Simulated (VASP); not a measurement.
# Cr (Im-3m) in VASP: further runs

Cr is run at these levels: PBEsol; tasks: single point.

Everything below comes from runs of VASP 6.6.1. Logs are shortened: lines on timing, memory, paths and dates and some standing lists are left out, and cuts for length are marked.

### 1 The cell of the first run

It takes space group Im-3m (No. 229, cubic). Conventional cell: a = 2.969 Å, b = 2.969 Å, c = 2.969 Å, α = 90.00°, β = 90.00°, γ = 90.00°. Cr (site symmetry m-3m) has 14 Cr at 2.57 to 2.97 Å within 3.4 Å.

### 2 Single point, PBEsol, collinear spin, ferromagnetic start

Contents of INCAR:

```
SYSTEM = Cr
ALGO = Normal ; EDIFF = 1E-6
ENCUT = 500 ; GGA = PS
GGA_COMPAT = .FALSE. ; ISIF = 2
ISMEAR = -1 ; ISPIN = 2
LASPH = .TRUE. ; LCHARG = .FALSE.
LMAXMIX = 4 ; LORBIT = 11
LREAL = .FALSE. ; LWAVE = .FALSE.
MAGMOM = 3 3 ; NBANDS = 23
NELM = 200 ; PREC = Accurate
SIGMA = 0.15
```

Contents of KPOINTS:

```
k-points
0
G
  10 10 10
  0 0 0
```

Contents of POSCAR:

```
Cr
1.0
    2.9688990000      0.0000000000      0.0000000000
    0.0000000000      2.9688990000      0.0000000000
    0.0000000000      0.0000000000      2.9688990000
Cr
2
Direct
    0.0000000000      0.0000000000      0.0000000000
    0.5000000000      0.5000000000      0.5000000000
```

Potentials or basis: VASP PAW PBE potentials, release 64 (Cr_pv).

Command:

```console
$ cat potpaw_PBE.64/Cr_pv/POTCAR > POTCAR
$ mpirun -np 1 vasp_std > vasp.out
```

OUTCAR:

```text
SYSTEM = Cr
   EDIFF = 1E-6
   ENCUT = 500
   GGA = PS
   ISIF = 2
   ISMEAR = -1
   ISPIN = 2
   LASPH = .TRUE.
   LORBIT = 11
   LREAL = .FALSE.
   NELM = 200
   PREC = Accurate

 ion  position               nearest neighbor table
   1  0.000  0.000  0.000-   2 2.57   2 2.57   2 2.57   2 2.57   2 2.57   2 2.57   2 2.57   2 2.57

   2  0.500  0.500  0.500-   1 2.57   1 2.57   1 2.57   1 2.57   1 2.57   1 2.57   1 2.57   1 2.57

  LATTYP: Found a simple cubic cell.
 ALAT       =     2.9688990000

  Lattice vectors:

 A1 = (   2.9688990000,   0.0000000000,   0.0000000000)
 A2 = (   0.0000000000,   2.9688990000,   0.0000000000)
 A3 = (   0.0000000000,   0.0000000000,   2.9688990000)

Analysis of symmetry for initial positions (statically):
=====================================================================
 Subroutine PRICEL returns following result:

  LATTYP: Found a body centered cubic cell.
 ALAT       =     2.9688990000

  Lattice vectors:

 A1 = (   1.4844495000,   1.4844495000,  -1.4844495000)
 A2 = (  -1.4844495000,   1.4844495000,   1.4844495000)
 A3 = (   1.4844495000,  -1.4844495000,   1.4844495000)

   2 primitive cells build up your supercell.

 Routine SETGRP: Setting up the symmetry group for a
 simple cubic supercell.

 Subroutine GETGRP returns: Found 48 space group operations
 (whereof 48 operations were pure point group operations)
 out of a pool of 48 trial point group operations.

The static configuration has the point symmetry O_h .

Analysis of symmetry for dynamics (positions and initial velocities):
=====================================================================
 Subroutine PRICEL returns following result:

  LATTYP: Found a body centered cubic cell.
 ALAT       =     2.9688990000

  Lattice vectors:

 A1 = (   1.4844495000,   1.4844495000,  -1.4844495000)
 A2 = (  -1.4844495000,   1.4844495000,   1.4844495000)
 A3 = (   1.4844495000,  -1.4844495000,   1.4844495000)

   2 primitive cells build up your supercell.

 Routine SETGRP: Setting up the symmetry group for a
 simple cubic supercell.

 Subroutine GETGRP returns: Found 48 space group operations
 (whereof 48 operations were pure point group operations)
 out of a pool of 48 trial point group operations.

The dynamic configuration has the point symmetry O_h .

Analysis of structural, dynamic, and magnetic symmetry:
=====================================================================
 Subroutine PRICEL returns following result:

  LATTYP: Found a body centered cubic cell.
 ALAT       =     2.9688990000

  Lattice vectors:

 A1 = (   1.4844495000,   1.4844495000,  -1.4844495000)
 A2 = (  -1.4844495000,   1.4844495000,   1.4844495000)
 A3 = (   1.4844495000,  -1.4844495000,   1.4844495000)

   2 primitive cells build up your supercell.

 Routine SETGRP: Setting up the symmetry group for a
 simple cubic supercell.

 Subroutine GETGRP returns: Found 48 space group operations
 (whereof 48 operations were pure point group operations)
 out of a pool of 48 trial point group operations.

The overall configuration has the point symmetry O_h .

 Subroutine INISYM returns: Found 48 space group operations
 (whereof 48 operations are pure point group operations),
 and found     2 'primitive' translations

----------------------------------------------------------------------------------------

                                     Primitive cell

  volume of cell :      13.0845

  direct lattice vectors                    reciprocal lattice vectors
     1.484449500  1.484449500 -1.484449500     0.336825200  0.336825200  0.000000000
    -1.484449500  1.484449500  1.484449500    -0.000000000  0.336825200  0.336825200
     1.484449500 -1.484449500  1.484449500     0.336825200  0.000000000  0.336825200

  length of vectors
     2.571141955  2.571141955  2.571141955     0.476342766  0.476342766  0.476342766

  position of ions in fractional coordinates (direct lattice)
     0.000000000  0.000000000  0.000000000

  ion indices of the primitive-cell ions
   primitive index   ion index
                 1           1

----------------------------------------------------------------------------------------

 KPOINTS: k-points

Automatic generation of k-mesh.
 Grid dimensions read from file:
 generate k-points for:   10   10   10

 Generating k-lattice:

  Cartesian coordinates                     Fractional coordinates (reciprocal lattice)
     0.033682520  0.000000000  0.000000000     0.100000000  0.000000000  0.000000000
     0.000000000  0.033682520  0.000000000     0.000000000  0.100000000  0.000000000
     0.000000000  0.000000000  0.033682520     0.000000000  0.000000000  0.100000000

  Length of vectors
     0.033682520  0.033682520  0.033682520

  Shift w.r.t. Gamma in fractional coordinates (k-lattice)
     0.000000000  0.000000000  0.000000000

 Subroutine IBZKPT returns following result:
 ===========================================

 Found     56 irreducible k-points:

 Following reciprocal coordinates:
            Coordinates               Weight
  0.000000  0.000000  0.000000      1.000000
  0.100000  0.000000  0.000000      6.000000
  0.200000  0.000000  0.000000      6.000000
  0.300000  0.000000  0.000000      6.000000
  0.400000  0.000000  0.000000      6.000000
  0.500000  0.000000  0.000000      3.000000
[... 16 lines left out ...]
  0.200000  0.100000  0.100000     24.000000
  0.300000  0.100000  0.100000     24.000000
 [... further k-points ...]
   k-points           NKPTS =     56   k-points in BZ     NKDIM =     56   number of bands    NBANDS=     23
   number of dos      NEDOS =    301   number of ions     NIONS =      2
   total plane-waves  NPLWV =  13824
   dimension x,y,z NGX =    24 NGY =   24 NGZ =   24
   dimension x,y,z NGXF=    48 NGYF=   48 NGZF=   48
   ions per type =               2
   NGX,Y,Z   is equivalent  to a cutoff of  13.44, 13.44, 13.44 a.u.
   NGXF,Y,Z  is equivalent  to a cutoff of  26.88, 26.88, 26.88 a.u.
 SYSTEM =  Cr
   PREC   = accura    normal or accurate (medium, high low for compatibility)
   ISTART =      0    job   : 0-new  1-cont  2-samecut
   ICHARG =      2    charge: 1-file 2-atom 10-const
   ISPIN  =      2    spin polarized calculation?
   LNONCOLLINEAR =      F non collinear calculations
   LSORBIT =      F    spin-orbit coupling
   LASPH  =      T    aspherical Exc in radial PAW
   ENCUT  =  500.0 eV  36.75 Ry    6.06 a.u.   5.41  5.41  5.41*2*pi/ulx,y,z
   NELM   =    200;   NELMIN=  2; NELMDL= -5     # of ELM steps
   EDIFF  = 0.1E-05   stopping-criterion for ELM
   LREAL  =      F    real-space projection
   EDIFFG = 0.1E-04   stopping-criterion for IOM
   NSW    =      0    number of steps for IOM
   IBRION =     -1    ionic relax: 0-MD 1-quasi-New 2-CG
   NFREE  =      0    steps in history (QN), initial steepest desc. (CG)
   ISIF   =      2    stress and relaxation
   ISYM   =      2    0-nonsym 1-usesym 2-fastsym
   POTIM  = 0.5000    time-step for ionic-motion
   TEBEG  =    0.0;   TEEND  =   0.0 temperature during run
   PSTRESS=    0.0 pullay stress
   NELECT =      24.0000    total number of electrons
   NUPDOWN=      -1.0000    fix difference up-down
   EMIN   =  10.00;   EMAX   =-10.00  energy-range for DOS
   EFERMI =   0.00;   METHOD = LEGACY
   ISMEAR =    -1;   SIGMA  =   0.15  broadening in eV -4-tet -1-fermi 0-gaus
   EFERMI_NEDOS =   21; number of points for ismear=-14 and -15
   IALGO  =     38    algorithm
   IMIX   =      4    mixing-type and parameters
     AMIX     =   0.40;   BMIX     =  1.00
     AMIX_MAG =   1.60;   BMIX_MAG =  1.00
  volume/ion in A,a.u.               =      13.08        88.30
  Fermi-wavevector in a.u.,A,eV,Ry     =   1.590559  3.005721 34.421085  2.529878
  Thomas-Fermi vector in A             =   2.689235
   LORBIT       =     11    0 simple, 1 ext, 2 COOP (PROOUT), +10 PAW based schemes
   GGA     = PS    functional components
   LHFCALC =     F    Hartree Fock is set to
   AEXX    =    0.0000 exact exchange contribution
   IVDW    =     0    specifies the selected vdW correction
   LEPSILON=     F    determine dielectric tensor
   LRPA    =     F    only Hartree local field effects (RPA)
 spin polarized calculation
  energy-cutoff  :      500.00
  volume of cell :       26.17
 maximum number of plane-waves:       691
 NGX is ok and might be reduce to    24

 number of electron      24.0000016 magnetization       0.0002306

 number of electron      24.0000016 magnetization      -0.0000297

 Free energy of the ion-electron system (eV)
  ---------------------------------------------------
  ext. energy  EPLUGINS =         0.00000000
  ---------------------------------------------------
  free energy    TOTEN  =       -20.09114279 eV

  energy without entropy =      -19.94977605  energy(sigma->0) =      -20.02045942

 E-fermi :   9.1048     XC(G=0): -13.1160

 val. band max:        9.0701057882   @ k =   0.3000   0.0000   0.0000
 cond. band min:       9.1381622742   @ k =   0.5000   0.1000   0.1000
 fundamental gap:      0.0680564860
 Fermi energy:         9.1047623105

 spin component 1

 k-point     1 :       0.0000    0.0000    0.0000
  band No.  band energies     occupation
      1     -34.0106      1.00000
      2     -34.0106      1.00000
      3     -34.0106      1.00000
      4     -33.5761      1.00000
      5     -33.5761      1.00000
      6     -33.5761      1.00000
[... 15 lines left out ...]
     22      18.6596      0.00000
     23      24.9111      0.00000

 k-point     2 :       0.1000    0.0000    0.0000
  band No.  band energies     occupation
      1     -34.0101      1.00000
      2     -33.9992      1.00000
      3     -33.9992      1.00000
      4     -33.5975      1.00000
      5     -33.5860      1.00000
      6     -33.5860      1.00000
[... 15 lines left out ...]
     22      19.0979      0.00000
     23      24.9332      0.00000

 k-point     3 :       0.2000    0.0000    0.0000
  band No.  band energies     occupation
      1     -34.0064      1.00000
      2     -33.9667      1.00000
      3     -33.9667      1.00000
      4     -33.6564      1.00000
      5     -33.6152      1.00000
      6     -33.6152      1.00000
[... 15 lines left out ...]
     22      20.2597      0.00000
     23      25.0064      0.00000
[... 495 lines left out ...]
 k-point    23 :       0.2000    0.1000    0.1000
  band No.  band energies     occupation
      1     -34.0408      1.00000
      2     -33.9830      1.00000
      3     -33.8826      1.00000
      4     -33.7462      1.00000
      5     -33.6171      1.00000
      6     -33.5910      1.00000
[... 15 lines left out ...]
     22      19.6246      0.00000
     23      26.2874      0.00000

 k-point    24 :       0.3000    0.1000    0.1000
  band No.  band energies     occupation
      1     -34.0476      1.00000
      2     -33.9309      1.00000
      3     -33.8328      1.00000
      4     -33.8259      1.00000
      5     -33.6650      1.00000
      6     -33.6155      1.00000
[... 15 lines left out ...]
     22      20.8595      0.00000
     23      26.1467      0.00000

 [... further k-points ...]

 spin component 2

 k-point     1 :       0.0000    0.0000    0.0000
  band No.  band energies     occupation
      1     -34.0106      1.00000
      2     -34.0106      1.00000
      3     -34.0106      1.00000
      4     -33.5761      1.00000
      5     -33.5761      1.00000
      6     -33.5761      1.00000
[... 15 lines left out ...]
     22      18.6596      0.00000
     23      24.9111      0.00000

 k-point     2 :       0.1000    0.0000    0.0000
  band No.  band energies     occupation
      1     -34.0101      1.00000
      2     -33.9992      1.00000
      3     -33.9992      1.00000
      4     -33.5976      1.00000
      5     -33.5861      1.00000
      6     -33.5861      1.00000
[... 15 lines left out ...]
     22      19.0978      0.00000
     23      24.9332      0.00000

 k-point     3 :       0.2000    0.0000    0.0000
  band No.  band energies     occupation
      1     -34.0064      1.00000
      2     -33.9668      1.00000
      3     -33.9668      1.00000
      4     -33.6564      1.00000
      5     -33.6152      1.00000
      6     -33.6152      1.00000
[... 15 lines left out ...]
     22      20.2596      0.00000
     23      25.0064      0.00000
[... 495 lines left out ...]
 k-point    23 :       0.2000    0.1000    0.1000
  band No.  band energies     occupation
      1     -34.0408      1.00000
      2     -33.9830      1.00000
      3     -33.8826      1.00000
      4     -33.7463      1.00000
      5     -33.6172      1.00000
      6     -33.5911      1.00000
[... 15 lines left out ...]
     22      19.6246      0.00000
     23      26.2874      0.00000

 k-point    24 :       0.3000    0.1000    0.1000
  band No.  band energies     occupation
      1     -34.0476      1.00000
      2     -33.9309      1.00000
      3     -33.8329      1.00000
      4     -33.8259      1.00000
      5     -33.6651      1.00000
      6     -33.6155      1.00000
[... 15 lines left out ...]
     22      20.8595      0.00000
     23      26.1467      0.00000

 [... further k-points ...]
[... 5 lines left out ...]
  --------------------------------------------------------------------------------------
  -------------------------------------------------------------------------------------
  Total       -5.2242626     -5.2242626     -5.2242626      0.0000000      0.0000000      0.0000000
  in kB     -319.8521791   -319.8521791   -319.8521791      0.0000000      0.0000000      0.0000000
  external PRESSURE =    -319.8521791 kB  Pullay stress =       0.0000000 kB

 VOLUME and BASIS-vectors are now :
 -----------------------------------------------------------------------------
  energy-cutoff  :      500.00
  volume of cell :       26.17
      direct lattice vectors                 reciprocal lattice vectors
     2.968899000  0.000000000  0.000000000     0.336825200  0.000000000  0.000000000
     0.000000000  2.968899000  0.000000000     0.000000000  0.336825200  0.000000000
     0.000000000  0.000000000  2.968899000     0.000000000  0.000000000  0.336825200

 POSITION                                       TOTAL-FORCE (eV/Angst)
 -----------------------------------------------------------------------------------
      0.00000      0.00000      0.00000         0.000000      0.000000      0.000000
      1.48445      1.48445      1.48445        -0.000000     -0.000000      0.000000
 -----------------------------------------------------------------------------------
    total drift:                                0.000000      0.000000     -0.000000

  FREE ENERGIE OF THE ION-ELECTRON SYSTEM (eV)
  ---------------------------------------------------
  free  energy   TOTEN  =       -20.0911427928 eV

  energy  without entropy=      -19.9497760519  energy(sigma->0) =      -20.02045942

 total charge

# of ion       s       p       d       tot
------------------------------------------
    1        0.389   6.333   4.089  10.811
    2        0.389   6.333   4.089  10.811
--------------------------------------------------
tot          0.778  12.666   8.178  21.621

 magnetization (x)

# of ion       s       p       d       tot
------------------------------------------
    1       -0.000  -0.000  -0.000  -0.000
    2       -0.000  -0.000  -0.000  -0.000
--------------------------------------------------
tot         -0.000  -0.000  -0.000  -0.000
```

Run time: 40 s. Hardware: 1 thread of Intel Xeon 8481C, shared host; peak memory 0.17 GiB.

What came out:

```
Free energy                                           : -20.0911 eV
Pressure                                              : -32.0 GPa
Band gap on the k mesh                                : zero (filled and empty bands overlap)
Net moment                                            : 0.00 μB per cell
Valence electrons inside the program's atomic spheres : Cr 10.81
```

Caveat: the cell stands under tension; an empty level that is flat over the whole mesh can mark a ghost state of the potentials, or a narrow d or f band; the moments typed at the start vanished in this run; the PAW data sets were made with another functional, which shifts forces and pressure a little.

### 3 Single point, PBEsol, collinear spin, antiferromagnetic start

Contents of INCAR:

```
PREC = Accurate
ENCUT = 500
EDIFF = 1E-6
ISMEAR = -1
SIGMA = 0.15
LREAL = F
LASPH = T
NELM = 200
ALGO = Normal
ISIF = 2
LWAVE = F
LCHARG = F
ISPIN = 2
MAGMOM = 3 -3
LORBIT = 11
LMAXMIX = 4
GGA = PS
NBANDS = 23
GGA_COMPAT = F
```

Contents of KPOINTS:

```
regular mesh
0
Gamma
  10 10 10
```

POSCAR is that of step 2.

Potentials or basis: VASP PAW PBE potentials, release 64 (Cr_pv).

Command:

```console
$ cat potpaw_PBE.64/Cr_pv/POTCAR > POTCAR
$ mpirun -np 1 vasp_std > vasp.out
```

Run time: 49 s. Hardware: 1 thread of Intel Xeon 8481C, shared host; peak memory 0.17 GiB.

Results (log left out):

```
Free energy                                           : -20.1908 eV
Pressure                                              : -22.5 GPa
Band gap on the k mesh                                : zero (filled and empty bands overlap)
Net moment                                            : 0.00 μB per cell
Site moments                                          : Cr +1.65, -1.65 μB
Valence electrons inside the program's atomic spheres : Cr 10.82
```

Levels at points of the mesh, in eV from the Fermi level:
Spin up:
```csv
k point,band 9,band 10,band 11,band 12,band 13,band 14,band 15,band 16
"(0.00, 0.00, 0.00)",-3.62,-0.82,-0.82,-0.82,1.19,1.19,2.48,2.48
"(0.50, 0.00, 0.00)",-1.96,-0.91,-0.91,-0.78,-0.05,0.53,0.53,1.58
"(0.50, 0.50, 0.00)",-2.06,-2.06,0.69,0.84,0.84,0.90,1.37,2.11
"(0.50, 0.50, 0.50)",-2.44,-1.46,-1.46,-1.46,0.73,0.73,2.16,2.16
```
Spin down:
```tsv
k point	band 9	band 10	band 11	band 12	band 13	band 14	band 15	band 16
(0.00, 0.00, 0.00)	-3.62	-0.82	-0.82	-0.82	1.19	1.19	2.48	2.48
(0.50, 0.00, 0.00)	-1.96	-0.91	-0.91	-0.78	-0.05	0.53	0.53	1.58
(0.50, 0.50, 0.00)	-2.06	-2.06	0.69	0.84	0.84	0.90	1.37	2.11
(0.50, 0.50, 0.50)	-2.44	-1.46	-1.46	-1.46	0.73	0.73	2.16	2.16
```

Caveat: the cell stands under tension; an empty level that is flat over the whole mesh can mark a ghost state of the potentials, or a narrow d or f band; the antiferromagnetic order is the one typed at the start, and another may lie lower; the PAW data sets were made with another functional, which shifts forces and pressure a little.

The gap in the log of VASP goes by the Fermi energy; the results here count the filled bands.